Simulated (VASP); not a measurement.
# SnTe (wurtzite type) (P6_3mc) in VASP: relaxation of cell and atoms with PBE

Aim: the relaxation of cell and atoms of SnTe (wurtzite type) with PBE.

Program: VASP 6.6.1. These are calculated values, not measurements. Logs are shortened: lines on timing, memory, paths and dates and some standing lists are left out, and cuts for length are marked.

### Step 1. The cell of the first run

Symmetry: P6_3mc, No. 186, hexagonal system. Conventional cell: a = 4.331 Å, b = 4.331 Å, c = 7.059 Å, α = 90.00°, β = 90.00°, γ = 120.00°. Sn (site symmetry 3m) has 4 Te at 2.65 Å within 3.5 Å. Within 3.5 Å of Te (site symmetry 3m) lie 4 Sn at 2.65 Å.

### Step 2. Relaxation of cell and atoms, PBE, target pressure 17 GPa, at which the enthalpy is minimised

The input, INCAR:

```
SYSTEM = SnTe
PREC = Accurate
ENCUT = 600
EDIFF = 1E-7
ISMEAR = -1
SIGMA = 0.1
LREAL = .False.
LASPH = .True.
NELM = 80
ALGO = Normal
ISIF = 3
LWAVE = .False.
LCHARG = .False.
GGA = PE
IBRION = 2
NSW = 60
EDIFFG = -0.005
PSTRESS = 170.0
```

The input, KPOINTS:

```
Automatic mesh
0
Gamma
  9 9 5
  0 0 0
```

The input, POSCAR:

```
SnTe
1.0
    4.3308251378      0.0000000000      0.0000000000
   -2.1654125689      3.7506045887      0.0000000000
    0.0000000000      0.0000000000      7.0592449746
Sn Te
2 2
Direct
    0.3333333333      0.6666666667      0.0000000000
    0.6666666667      0.3333333333      0.5000000000
    0.3333333333      0.6666666667      0.3760000000
    0.6666666667      0.3333333333      0.8760000000
```

Potentials or basis: VASP PAW PBE potentials, release 64 (Sn_d, Te).

On the command line:

```sh
$ cat potpaw_PBE.64/Sn_d/POTCAR potpaw_PBE.64/Te/POTCAR > POTCAR
$ mpirun -np 1 vasp_std > vasp.out
```

OUTCAR:

```text
SYSTEM = SnTe
   PREC = Accurate
   ENCUT = 600
   EDIFF = 1E-7
   ISMEAR = -1
   LREAL = .False.
   LASPH = .True.
   NELM = 80
   ISIF = 3
   GGA = PE
   IBRION = 2
   NSW = 60
   EDIFFG = -0.005
   PSTRESS = 170.0

 ion  position               nearest neighbor table
   1  0.333  0.667  0.000-   4 2.65   4 2.65   4 2.65   3 2.65
   2  0.667  0.333  0.500-   3 2.65   3 2.65   3 2.65   4 2.65
   3  0.333  0.667  0.376-   2 2.65   2 2.65   2 2.65   1 2.65
   4  0.667  0.333  0.876-   1 2.65   1 2.65   1 2.65   2 2.65

  LATTYP: Found a hexagonal cell.
 ALAT       =     4.3308251378
 C/A-ratio  =     1.6300000000

  Lattice vectors:

 A1 = (   4.3308251378,   0.0000000000,   0.0000000000)
 A2 = (  -2.1654125689,   3.7506045887,   0.0000000000)
 A3 = (   0.0000000000,   0.0000000000,   7.0592449746)

Analysis of symmetry for initial positions (statically):
=====================================================================
 Subroutine PRICEL returns:
 Original cell was already a primitive cell.

 Routine SETGRP: Setting up the symmetry group for a
 hexagonal supercell.

 Subroutine GETGRP returns: Found 12 space group operations
 (whereof  6 operations were pure point group operations)
 out of a pool of 24 trial point group operations.

The static configuration has the point symmetry C_3v.
 The point group associated with its full space group is C_6v.

Analysis of symmetry for dynamics (positions and initial velocities):
=====================================================================
 Subroutine PRICEL returns:
 Original cell was already a primitive cell.

 Routine SETGRP: Setting up the symmetry group for a
 hexagonal supercell.

 Subroutine GETGRP returns: Found 12 space group operations
 (whereof  6 operations were pure point group operations)
 out of a pool of 24 trial point group operations.

The dynamic configuration has the point symmetry C_3v.
 The point group associated with its full space group is C_6v.

 Subroutine INISYM returns: Found 12 space group operations
 (whereof  6 operations are pure point group operations),
 and found     1 'primitive' translations

----------------------------------------------------------------------------------------

                                     Primitive cell

  volume of cell :     114.6648

  direct lattice vectors                    reciprocal lattice vectors
     4.330825138  0.000000000  0.000000000     0.230902881  0.133311840  0.000000000
    -2.165412569  3.750604589  0.000000000     0.000000000  0.266623681  0.000000000
     0.000000000  0.000000000  7.059244975     0.000000000  0.000000000  0.141658209

  length of vectors
     4.330825138  4.330825138  7.059244975     0.266623681  0.266623681  0.141658209

  position of ions in fractional coordinates (direct lattice)
     0.333333333  0.666666667  0.000000000
     0.666666667  0.333333333  0.500000000
     0.333333333  0.666666667  0.376000000
     0.666666667  0.333333333  0.876000000

  ion indices of the primitive-cell ions
   primitive index   ion index
                 1           1
                 2           2
                 3           3
                 4           4

----------------------------------------------------------------------------------------

 KPOINTS: Automatic mesh

Automatic generation of k-mesh.
 Grid dimensions read from file:
 generate k-points for:    9    9    5

 Generating k-lattice:

  Cartesian coordinates                     Fractional coordinates (reciprocal lattice)
     0.025655876  0.014812427  0.000000000     0.111111111 -0.000000000  0.000000000
     0.000000000  0.029624853  0.000000000     0.000000000  0.111111111  0.000000000
     0.000000000  0.000000000  0.028331642     0.000000000  0.000000000  0.200000000

  Length of vectors
     0.029624853  0.029624853  0.028331642

  Shift w.r.t. Gamma in fractional coordinates (k-lattice)
     0.000000000  0.000000000  0.000000000

 Subroutine IBZKPT returns following result:
 ===========================================

 Found     36 irreducible k-points:

 Following reciprocal coordinates:
            Coordinates               Weight
  0.000000  0.000000  0.000000      1.000000
  0.111111 -0.000000  0.000000      6.000000
  0.222222 -0.000000  0.000000      6.000000
  0.333333  0.000000  0.000000      6.000000
  0.444444 -0.000000  0.000000      6.000000
  0.111111  0.111111  0.000000      6.000000
[... 16 lines left out ...]
  0.333333  0.222222  0.200000     24.000000
  0.333333  0.333333  0.200000      4.000000
 [... further k-points ...]
   k-points           NKPTS =     36   k-points in BZ     NKDIM =     36   number of bands    NBANDS=     24
   number of dos      NEDOS =    301   number of ions     NIONS =      4
   total plane-waves  NPLWV =  72576
   dimension x,y,z NGX =    36 NGY =   36 NGZ =   56
   dimension x,y,z NGXF=    72 NGYF=   72 NGZF=  112
   ions per type =               2   2
   NGX,Y,Z   is equivalent  to a cutoff of  13.82, 13.82, 13.19 a.u.
   NGXF,Y,Z  is equivalent  to a cutoff of  27.64, 27.64, 26.38 a.u.
 SYSTEM =  SnTe
   PREC   = accura    normal or accurate (medium, high low for compatibility)
   ISTART =      0    job   : 0-new  1-cont  2-samecut
   ICHARG =      2    charge: 1-file 2-atom 10-const
   ISPIN  =      1    spin polarized calculation?
   LNONCOLLINEAR =      F non collinear calculations
   LSORBIT =      F    spin-orbit coupling
   LASPH  =      T    aspherical Exc in radial PAW
   ENCUT  =  600.0 eV  44.10 Ry    6.64 a.u.   8.65  8.65 14.10*2*pi/ulx,y,z
   NELM   =     80;   NELMIN=  2; NELMDL= -5     # of ELM steps
   EDIFF  = 0.1E-06   stopping-criterion for ELM
   LREAL  =      F    real-space projection
   EDIFFG = -.5E-02   stopping-criterion for IOM
   NSW    =     60    number of steps for IOM
   IBRION =      2    ionic relax: 0-MD 1-quasi-New 2-CG
   NFREE  =      1    steps in history (QN), initial steepest desc. (CG)
   ISIF   =      3    stress and relaxation
   ISYM   =      2    0-nonsym 1-usesym 2-fastsym
   POTIM  = 0.5000    time-step for ionic-motion
   TEBEG  =    0.0;   TEEND  =   0.0 temperature during run
   PSTRESS=  170.0 pullay stress
   NELECT =      40.0000    total number of electrons
   NUPDOWN=      -1.0000    fix difference up-down
   EMIN   =  10.00;   EMAX   =-10.00  energy-range for DOS
   EFERMI =   0.00;   METHOD = LEGACY
   ISMEAR =    -1;   SIGMA  =   0.10  broadening in eV -4-tet -1-fermi 0-gaus
   EFERMI_NEDOS =   21; number of points for ismear=-14 and -15
   IALGO  =     38    algorithm
   IMIX   =      4    mixing-type and parameters
     AMIX     =   0.40;   BMIX     =  1.00
     AMIX_MAG =   1.60;   BMIX_MAG =  1.00
  volume/ion in A,a.u.               =      28.67       193.45
  Fermi-wavevector in a.u.,A,eV,Ry     =   1.152439  2.177795 18.070123  1.328117
  Thomas-Fermi vector in A             =   2.289090
   LORBIT       =      0    0 simple, 1 ext, 2 COOP (PROOUT), +10 PAW based schemes
   GGA     = PE    functional components
   LHFCALC =     F    Hartree Fock is set to
   AEXX    =    0.0000 exact exchange contribution
   IVDW    =     0    specifies the selected vdW correction
   LEPSILON=     F    determine dielectric tensor
   LRPA    =     F    only Hartree local field effects (RPA)
 conjugate gradient relaxation of ions
 non-spin polarized calculation
  energy-cutoff  :      600.00
  volume of cell :      114.66
 maximum number of plane-waves:      3851
 NGX is ok and might be reduce to    36

--------------------------------------- Ionic step        1  -------------------------------------------

 number of electron      40.0000010 magnetization

 Free energy of the ion-electron system (eV)
  ---------------------------------------------------
  ext. energy  EPLUGINS =         0.00000000
  ---------------------------------------------------
  free energy    TOTEN  =        -9.76407389 eV

  energy without entropy =       -9.69755473  energy(sigma->0) =       -9.73081431

------------------------ aborting loop because EDIFF is reached ----------------------------------------

  FORCE on cell =-STRESS in cart. coord.  units (eV):
  Direction    XX          YY          ZZ          XY          YZ          ZX
  --------------------------------------------------------------------------------------
  -------------------------------------------------------------------------------------
  Total       22.1231864     22.1231864     20.9734229      0.0000000      0.0000000      0.0000000
  in kB      309.1206928    309.1206928    293.0553906      0.0000000      0.0000000      0.0000000
  external PRESSURE =     133.7655921 kB  Pullay stress =     170.0000000 kB
[... 25 lines left out ...]
  enthalpy is  TOTEN    =         2.4025062722 eV   P V=       12.1665801611

--------------------------------------- Ionic step        2  -------------------------------------------

 number of electron      39.9999985 magnetization

 E-fermi :   5.1265     XC(G=0):  -8.1602

 val. band max:        5.0350922918   @ k =   0.3333   0.3333   0.0000
 cond. band min:       5.4270011228   @ k =   0.1111  -0.0000   0.0000
 fundamental gap:      0.3919088309
 Fermi energy:         5.1265013799

 k-point     1 :       0.0000    0.0000    0.0000
  band No.  band energies     occupation
      1     -17.0987      2.00000
      2     -17.0945      2.00000
      3     -17.0902      2.00000
      4     -17.0902      2.00000
      5     -17.0880      2.00000
      6     -17.0880      2.00000
[... 637 lines left out ...]
     23       6.7648      0.00000
     24       7.9145      0.00000

 [... further k-points ...]
[... 5 lines left out ...]
  --------------------------------------------------------------------------------------
  -------------------------------------------------------------------------------------
  Total        5.2763205      5.2763205      4.9459339      0.0000000      0.0000000      0.0000000
  in kB       53.1215650     53.1215650     49.7952600      0.0000000      0.0000000      0.0000000
  external PRESSURE =    -117.9872033 kB  Pullay stress =     170.0000000 kB
[... 59 lines left out ...]
  FREE ENERGIE OF THE ION-ELECTRON SYSTEM (eV)
  ---------------------------------------------------
  free  energy   TOTEN  =       -12.2557174007 eV

  energy  without entropy=      -12.2109564884  energy(sigma->0) =      -12.23333694

  enthalpy is  TOTEN    =         1.7678981846 eV   P V=       14.0236155853

[... ionic steps 4 to 41 ...]

--------------------------------------- Ionic step       42  -------------------------------------------

 number of electron      39.9999993 magnetization

------------------------ aborting loop because EDIFF is reached ----------------------------------------

  FORCE on cell =-STRESS in cart. coord.  units (eV):
  Direction    XX          YY          ZZ          XY          YZ          ZX
  --------------------------------------------------------------------------------------
  -------------------------------------------------------------------------------------
  Total       12.8425681     12.8425681     12.9451626      0.0000000      0.0000000     -0.0000000
  in kB      169.9247029    169.9247031    171.2821677      0.0000000      0.0000000     -0.0000000
  external PRESSURE =       0.3771912 kB  Pullay stress =     170.0000000 kB
[... 65 lines left out ...]
  enthalpy is  TOTEN    =         0.0517530272 eV   P V=       12.8503662499

--------------------------------------- Ionic step       44  -------------------------------------------

 number of electron      39.9999992 magnetization

 Free energy of the ion-electron system (eV)
  ---------------------------------------------------
  ext. energy  EPLUGINS =         0.00000000
  ---------------------------------------------------
  free energy    TOTEN  =       -12.80264347 eV

  energy without entropy =      -12.73507094  energy(sigma->0) =      -12.76885720

 E-fermi :   7.7095     XC(G=0):  -9.3825

 val. band max:        7.6939893848   @ k =   0.3333   0.2222   0.4000
 cond. band min:       7.7607069121   @ k =   0.2222   0.2222   0.4000
 fundamental gap:      0.0667175273
 Fermi energy:         7.7095079595

 k-point     1 :       0.0000    0.0000    0.0000
  band No.  band energies     occupation
      1     -14.4325      2.00000
      2     -14.3964      2.00000
      3     -14.3964      2.00000
      4     -14.3954      2.00000
      5     -14.3954      2.00000
      6     -14.3795      2.00000
[... 637 lines left out ...]
     23      10.1071      0.00000
     24      10.6301      0.00000

 [... further k-points ...]
[... 5 lines left out ...]
  --------------------------------------------------------------------------------------
  -------------------------------------------------------------------------------------
  Total       12.8537964     12.8537964     12.8439248      0.0000000      0.0000000     -0.0000000
  in kB      169.9924081    169.9924083    169.8618555      0.0000000      0.0000000     -0.0000000
  external PRESSURE =      -0.0511094 kB  Pullay stress =     170.0000000 kB
[... 19 lines left out ...]
  FREE ENERGIE OF THE ION-ELECTRON SYSTEM (eV)
  ---------------------------------------------------
  free  energy   TOTEN  =       -12.8026434703 eV

  energy  without entropy=      -12.7350709369  energy(sigma->0) =      -12.76885720

  enthalpy is  TOTEN    =         0.0517269758 eV   P V=       12.8543704462

 reached required accuracy - stopping structural energy minimisation
```

Wall time 28 min (1 thread of AMD EPYC 9R45 (Zen 5), shared host); peak memory 0.32 GiB.

Results:

```
Free energy                                                : -12.8026 eV
Relaxed volume                                             : 30.29 Å³/atom
Relaxed cell                                               : a = 4.887 Å, b = 4.887 Å, c = 5.858 Å, α = 90.00°, β = 90.00°, γ = 120.00°
Space group after relaxing (to 0.1 Å)                      : P6_3/mmc (No. 194)
Energy change on relaxing (the run minimises the enthalpy) : -759.6 meV/atom
Ionic steps                                                : 44
Pressure after relaxing                                    : 17.0 GPa
Band gap on the k mesh                                     : zero (bands 20 and 21 overlap by 0.18 eV)
```

Step by step:
| step | energy change (eV) | largest force (eV/Å) | pressure (GPa) | volume (Å³) |
| --- | --- | --- | --- | --- |
| 1 | 0.0000 | 0.1838 | 30.38 | 114.66 |
| 3 | -2.4916 | 0.0263 | 16.50 | 132.17 |
| 5 | -2.3782 | 0.0162 | 17.16 | 131.09 |
| 7 | -2.3772 | 0.4235 | 17.24 | 131.00 |
| 9 | -2.3729 | 0.5918 | 17.27 | 130.95 |
| 11 | -2.3759 | 0.6242 | 17.26 | 130.97 |
| 13 | -2.3892 | 0.7722 | 17.22 | 131.02 |
| 15 | -2.4368 | 1.4052 | 17.10 | 131.14 |
| 17 | -2.4504 | 2.3847 | 17.12 | 131.04 |
| 19 | -2.4679 | 2.5912 | 17.04 | 131.12 |
| 21 | -2.4931 | 2.8846 | 16.93 | 131.21 |
| 23 | -2.5949 | 2.9711 | 16.55 | 131.34 |
| 25 | -2.8653 | 3.2498 | 15.50 | 131.45 |
| 27 | -2.8016 | 3.4529 | 15.67 | 131.34 |
| 29 | -3.3812 | 1.4768 | 13.17 | 130.65 |
| 31 | -3.3950 | 1.0531 | 12.67 | 130.36 |
| 33 | -3.3710 | 0.6642 | 13.34 | 128.01 |
| 35 | -2.8875 | 0.3975 | 17.96 | 120.13 |
| 37 | -2.9844 | 0.3544 | 17.34 | 120.96 |
| 39 | -3.1260 | 0.1858 | 16.42 | 122.11 |
| 41 | -2.9741 | 0.0321 | 17.41 | 120.55 |
| 43 | -3.0345 | 0.0001 | 17.02 | 121.11 |
| 44 | -3.0386 | 0.0000 | 16.99 | 121.15 |

Final structure:
```cif
data_structure
_symmetry_space_group_name_H-M 'P 1'
_symmetry_Int_Tables_number 1
_cell_length_a 4.8867
_cell_length_b 4.8867
_cell_length_c 5.8579
_cell_angle_alpha 90.000
_cell_angle_beta 90.000
_cell_angle_gamma 120.000
_cell_volume 121.15
loop_
_atom_site_label
_atom_site_type_symbol
_atom_site_fract_x
_atom_site_fract_y
_atom_site_fract_z
_atom_site_occupancy
Sn1 Sn 0.33333 0.66667 0.93800 1
Sn2 Sn 0.66667 0.33333 0.43800 1
Te1 Te 0.33333 0.66667 0.43800 1
Te2 Te 0.66667 0.33333 0.93800 1
```

Caveat: the cell is relaxed towards a set pressure, so the run minimises the enthalpy, not the energy; semilocal functionals underestimate gaps, and a narrow one can read as zero; a cell axis changed by over 15 % at a fixed basis, so the end point is rough; spin-orbit coupling is left out, which moves the levels of the heavy elements.

The gap in the log of VASP goes by the Fermi energy; the results here count the filled bands.